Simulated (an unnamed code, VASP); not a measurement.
Sn4CO5: VASP beside the unnamed code

```
O Sn C
1.0
     3.83637    0.00000    0.00000
     0.00000    6.11394    0.00000
     0.00000    0.00000   23.27166
O Sn C
5 4 1
Cartesian
  0.0000 2.4072 4.0000
  1.9182 3.6109 5.4936
  0.0000 4.8248 6.9798
  1.9182 6.0618 8.4217
  3.8364 6.0618 11.5217
  1.9182 1.5056 4.7266
  0.0000 4.5125 4.7670
  1.9182 3.9648 7.7753
  0.0000 0.7274 7.6984
  3.8364 6.0618 12.6717
```

Alike in both runs: task single point; functional PBE; dispersion D3(BJ); k mesh 7 × 5 × 1; occupations gaussian, width 0.1 eV; no spin polarisation.

|  | VASP | unnamed code |
| --- | --- | --- |
| version | VASP 6.6.1 | unnamed code |
| potentials or method | VASP PAW PBE potentials, release 64 (O, Sn_d, C) | scalar-relativistic, plane waves, PAW |
| plane-wave cutoff (eV) | 520 | 420 |
| valence electrons in the cell | 90 | 90 |

The unnamed code gave:

- gap on the k mesh at the Fermi level (eV): 0.92
- least direct gap on the mesh (eV): 0.97
- rms of the force components (eV/Å): 0.513

What did VASP give for the same quantities?

gap on the k mesh at the Fermi level (eV): 0.91; least direct gap on the mesh (eV): 0.96; rms of the force components (eV/Å): 0.363.

Noted on VASP's run: the standard files for N, O and F lose accuracy on very short bonds.

Time and hardware:

- unnamed code: 57 s of wall time on 2 threads of an Arm Neoverse N1, started by `dft run input.yaml --threads 2 --pin off --max-ram 6144MiB --backend cpu --events-out ev --progress --plain --runs-dir out`.

Each time is that of a single run on a host shared with other jobs, which can slow it. A run may also have computed things that aren't shown. The unnamed code was a development build.
